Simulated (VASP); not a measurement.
Wanted: the native input for a VASP 6.6.1 run.

* Task: single point
* Functional: RPBE
* Potentials or basis: VASP PAW PBE potentials, release 64 (Co)
* Cutoff: 520 eV
* k mesh: 12 × 12 × 12
* Occupations: fermi-dirac, width 0.1 eV
* Spin: no spin polarisation
* Dipole correction: no
* Further INCAR settings: ALGO = Normal; EDIFF = 1e-06; NBANDS = 16

The structure of Co lies in POSCAR:

```
Co
1.0
    0.0000000000      2.5820897576      2.5820897576
    2.5820897576      0.0000000000      2.5820897576
    2.5820897576      2.5820897576      0.0000000000
Co
2
Direct
    0.1250000000      0.1250000000      0.1250000000
    0.8750000000      0.8750000000      0.8750000000
```

This cell differs from its parent crystal: volume scaled by 1.12.

The input as run:

INCAR

```
PREC = Accurate
ENCUT = 520
EDIFF = 1E-6
ISMEAR = -1
SIGMA = 0.1
LREAL = False
LASPH = True
NELM = 80
ALGO = Normal
ISIF = 2
LWAVE = False
LCHARG = False
GGA = RP
NBANDS = 16
```

KPOINTS

```
Automatic mesh
0
Gamma
  12 12 12
```

Potentials or basis: VASP PAW PBE potentials, release 64 (Co).

Command:

```sh
$ cat potpaw_PBE.64/Co/POTCAR > POTCAR
$ mpirun -np 1 vasp_std > vasp.out
```

Results of the run:

```
Pressure               : -10.4 GPa
Band gap on the k mesh : zero (band 9 reaches 5.29 eV, above the bottom of band 10 at 4.70 eV)
```

Caveat: the PAW data sets were made with another functional, which shifts forces and pressure a little; the run has no spin polarisation.

Run time: 53 s on 1 thread of AMD EPYC 7R13, on a shared host, peak memory 0.14 GiB.
